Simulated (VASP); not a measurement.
A run of VASP 6.6.1 is set up as follows.

Contents of INCAR:

```
SYSTEM = Si
PREC = Accurate
ENCUT = 500
EDIFF = 1E-6
ISMEAR = 0
SIGMA = 0.05
LREAL = .FALSE.
LASPH = .TRUE.
NELM = 120
ALGO = Normal
ISIF = 2
LWAVE = .FALSE.
LCHARG = .TRUE.
GGA = PE
IVDW = 12
LELF = .TRUE.
LVHAR = .TRUE.
NBANDS = 36
GGA_COMPAT = .FALSE.
```

KPOINTS

```
regular mesh
0
G
  5 7 3
  0 0 0
```

POSCAR

```
Si
1.0
    5.4695214896      0.0000000000      0.0000000000
    0.0000000000      2.7347607448     -2.7347607448
    1.3673803724      9.2298175138      7.1787469552
Si
12
Direct
    0.4375041667     -0.0937437500      0.2499833333
   -0.1041625000      0.3437562500      0.4166500000
    0.3541708333     -0.2187437500      0.5833166667
   -0.1874958333      0.2187562500      0.7499833333
    0.2708375000     -0.3437437500      0.9166500000
   -0.0208291667      0.4687562500      0.0833166667
    0.6458375000     -0.1562437500      0.4166500000
    0.1041708333      0.2812562500      0.5833166667
    0.5625041667     -0.2812437500      0.7499833333
    0.0208375000      0.1562562500      0.9166500000
    0.7291708333     -0.0312437500      0.0833166667
    0.1875041667      0.4062562500      0.2499833333
```

Potentials or basis: VASP PAW PBE potentials, release 64 (Si).

The run is started by

```bash
$ cat potpaw_PBE.64/Si/POTCAR > POTCAR
$ mpirun -np 1 vasp_std > vasp.out
```

Task: Predict the largest force.

Result: 2.141 eV/Å.

Task: Predict the pressure.

Result: -1.8 GPa.

Task: What does it give for the dispersion energy per atom?

Result: -0.306 eV.

Forces in eV/Å, atoms in the order of the input:
```
Si  -0.280  0.143 -0.001
Si   0.024  0.007 -0.023
Si  -0.189  0.075  0.039
Si  -0.090  0.110  0.006
Si   0.190  0.580 -0.132
Si   0.701  1.735  1.040
Si   0.189 -0.075 -0.039
Si  -0.024 -0.007  0.023
Si   0.280 -0.143  0.001
Si  -0.701 -1.735 -1.040
Si  -0.190 -0.580  0.132
Si   0.090 -0.110 -0.006
```

Caveat: three body term missing; forces of over 1 eV/Å act on the atoms, so gaps and moduli don't describe the material at rest.

Run time: the PBE+D3(BJ) single point behind this (12 atoms in its input) needed 9.6 min of wall time on one MPI rank of virtual AMD Turin. The host was shared with other jobs, which can slow a run.
